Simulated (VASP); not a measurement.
Input of a VASP 6.6.1 run:

The input INCAR:

```
PREC = Accurate ; ENCUT = 600
EDIFF = 1E-8 ; ISMEAR = 0
SIGMA = 0.01 ; LREAL = False
LASPH = True ; NELM = 120
ALGO = Normal ; ISIF = 3
LWAVE = False ; LCHARG = False
IBRION = 6 ; NFREE = 2
POTIM = 0.015 ; NSW = 1
GGA_COMPAT = False
```

Contents of KPOINTS:

```
Automatic mesh
0
Gamma
  12 12 12
```

File POSCAR:

```
BN
1.0
    0.0000000000      1.7902747231      1.7902747231
    1.7902747231      0.0000000000      1.7902747231
    1.7902747231      1.7902747231      0.0000000000
B N
1 1
Direct
    0.0000000000      0.0000000000      0.0000000000
    0.2500000000      0.2500000000      0.2500000000
```

Potentials or basis: VASP PAW LDA potentials, release 64 (B, N).

Command:

```bash
$ cat potpaw_LDA.64/B/POTCAR potpaw_LDA.64/N/POTCAR > POTCAR
$ mpirun -np 1 vasp_std > vasp.out
```

Problem. What does it give for the elastic constants C11, C12, C44?

Solution. 824, 193, 477 GPa.

Problem. Predict the Voigt bulk modulus.

Solution. 403 GPa.

Problem. Predict the highest phonon frequency at Γ, LO-TO splitting left out.

Solution. 1070 cm⁻¹.

Clamped-ion elastic tensor (GPa):
```
824 193 193   0   0   0
193 824 193   0   0   0
193 193 824   0   0   0
  0   0   0 481   0   0
  0   0   0   0 481   0
  0   0   0   0   0 481
```

Time and hardware: the LDA elastic-constant run behind this (2 atoms in its input) took 5 min of wall time on one MPI rank of Intel Xeon (Emerald Rapids). The host was shared with other jobs, which can slow a run.
